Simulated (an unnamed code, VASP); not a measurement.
**ZrO2: VASP beside the unnamed code**

```
Zr O
1.0
     0.00000    2.41997    2.41997
     2.41997    0.00000    2.41997
     2.41997    2.41997    0.00000
Zr O
1 2
Cartesian
  0.0000 0.0000 0.0000
  1.2100 1.2100 1.2100
  3.6300 3.6300 3.6300
```

Alike in both runs: task single point; functional PBE; k mesh 4 × 4 × 4; no spin polarisation.

```csv
,VASP,unnamed code
version,VASP 6.6.1,unnamed-code-dev
potentials or method,"VASP PAW PBE potentials, release 64 (Zr_sv, O), cutoff 600 eV",hard PAW set made for 700 eV
occupations,"gaussian, width 0.01 eV",fixed
```

```csv
,VASP,unnamed code,unnamed code less VASP
gap on the k mesh at the Fermi level (eV),3.75,3.75,+0.005
```

The k mesh is coarse, so the values compare programs but aren't converged.
